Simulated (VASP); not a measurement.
Al16HC: single point with PBE+D3(BJ)

System: Al16HC, a slab with vacuum.

```xyz
18
Lattice="5.7276 0.0000 0.0000 0.0000 5.7276 0.0000 0.0000 0.0000 18.0750" Properties=species:S:1:pos:R:3 pbc="T T T"
Al    1.4319    1.4319    1.0000
Al    4.2957    1.4319    1.0000
Al    1.4319    4.2957    1.0000
Al    4.2957    4.2957    1.0000
Al   -0.0049    0.0117    3.0036
Al    2.8680   -0.0029    3.0143
Al   -0.0013    2.8600    3.0246
Al    2.8562    2.8618    3.0035
Al    1.4390    1.4197    4.9061
Al    4.2986    1.4457    4.9441
Al    1.4158    4.2890    4.9235
Al    4.2800    4.3044    4.9255
Al    0.0309   -0.0217    6.9855
Al    2.7530    0.1024    7.0747
Al    0.0304    2.8063    7.1919
Al    2.8388    2.8462    7.0090
C     4.1907    4.3994    6.9621
H     5.1564    3.0538    8.6632
```

| Property | Result |
| --- | --- |
| Program | VASP 6.6.1 |
| Task | single point |
| Functional | PBE |
| Dispersion | D3(BJ) |
| Potentials or basis | VASP PAW PBE potentials, release 64 (Al, C, H) |
| Cutoff | 520 eV |
| k mesh | 4 × 4 × 1 |
| Occupations | fermi-dirac, width 0.15 eV |
| Spin | no spin polarisation |
| Dipole correction | no |
| Further INCAR settings | LREAL = Auto; ALGO = Normal; EDIFF = 1e-06; NBANDS = 42 |

```
Largest force              : 0.889 eV/Å
Band gap on the k mesh     : zero (an odd number of electrons rules out a gap without spin polarisation)
Dispersion energy per atom : -0.229 eV
```

Forces on the atoms (eV/Å):
```
Al  -0.027  0.005 -0.108
Al   0.037 -0.060  0.049
Al   0.052 -0.022  0.051
Al  -0.026  0.022  0.069
Al   0.009  0.020  0.000
Al  -0.014  0.014  0.006
Al   0.009 -0.006 -0.021
Al  -0.016 -0.005 -0.010
Al   0.000  0.014  0.043
Al   0.004  0.082 -0.030
Al  -0.054 -0.005 -0.037
Al  -0.029  0.043 -0.182
Al  -0.007  0.001 -0.017
Al  -0.076  0.096 -0.009
Al  -0.156  0.171  0.135
Al   0.025  0.048  0.040
C   -0.153  0.196 -0.463
H    0.423 -0.613  0.485
```

Levels at points of the mesh, in eV from the Fermi level:
```csv
k point,band 22,band 23,band 24,band 25,band 26,band 27,band 28,band 29,band 30,band 31
"(0.00, 0.00, 0.00)",-1.68,-1.57,-1.20,-1.03,-0.69,-0.23,-0.05,0.01,0.21,0.31
"(0.50, 0.00, 0.00)",-1.46,-1.30,-0.98,-0.64,-0.50,0.15,0.43,0.77,0.91,1.29
"(0.00, 0.50, 0.00)",-1.42,-1.37,-0.97,-0.58,-0.40,0.21,0.34,0.71,0.92,1.30
"(0.50, 0.50, 0.00)",-0.47,-0.25,-0.25,-0.14,0.05,0.12,0.85,0.86,0.95,0.96
```

Wall time 7.7 min on 1 thread of AMD EPYC 9R45 96-Core Processor (Zen 5), on a shared host, peak memory 0.67 GiB.

Caveat: there is no dipole correction, which matters where the two faces differ.
